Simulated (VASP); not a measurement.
Sr2ReNiN6: single point with PBE

The system is Sr2ReNiN6.

```xyz
10
Lattice="0.0000 5.6525 0.0000 5.6525 0.0000 0.0000 2.8262 2.8262 -4.0355" Properties=species:S:1:pos:R:3 pbc="T T T"
Re    2.8262    2.8262    0.0000
Ni    0.0000    0.0000    0.0000
N     1.6172    1.2871    0.0000
N     4.3654    1.6172    0.0000
N     4.0353    4.3654    0.0000
N     1.2871    4.0353    0.0000
N     2.8262    2.8262   -1.9605
N     5.6525    5.6525   -2.0751
Sr    2.8262    5.6525   -2.0178
Sr    5.6525    2.8262   -2.0178
```

```yaml
Program: VASP 6.6.1
Task: single point
Functional: PBE
Potentials_or_basis: VASP PAW PBE potentials, release 64 (Re, Ni, N, Sr_sv)
Cutoff: 520 eV
k_mesh: 5 × 5 × 5
Occupations: gaussian, width 0.02 eV
Spin: no spin polarisation
```

| Property | Result |
| --- | --- |
| Largest force | 1.392 eV/Å |

Forces in eV/Å, atoms in the order of the input:
```
Re   0.000  0.000  0.000
Ni   0.000  0.000  0.000
N   -0.735 -0.997  0.000
N    0.997 -0.735  0.000
N    0.735  0.997  0.000
N   -0.997  0.735  0.000
N    0.000  0.000 -1.392
N    0.000  0.000  1.392
Sr   0.000  0.000  0.000
Sr   0.000  0.000  0.000
```

Levels at points of the mesh, in eV from the Fermi level:
| k point | band 32 | band 33 | band 34 | band 35 | band 36 | band 37 | band 38 | band 39 |
| --- | --- | --- | --- | --- | --- | --- | --- | --- |
| (0.00, 0.00, 0.00) | -0.07 | -0.04 | -0.04 | 0.27 | 0.42 | 0.42 | 1.48 | 1.48 |

It took 11 min on 1 thread of Intel Xeon 8259CL, on a shared host, peak memory 0.31 GiB.

Caveat: the cell carries a net charge on a neutralising background, which shifts energy and pressure; the cell is charged against a uniform background, so pressure and absolute levels hang on convention; spin-orbit coupling is left out, which moves the levels of the heavy elements; the run has no spin polarisation; forces of over 1 eV/Å act on the atoms, so gaps and moduli don't describe the material at rest. Spin polarisation is off, so any magnetic state and its effect on volume and gap are missing.
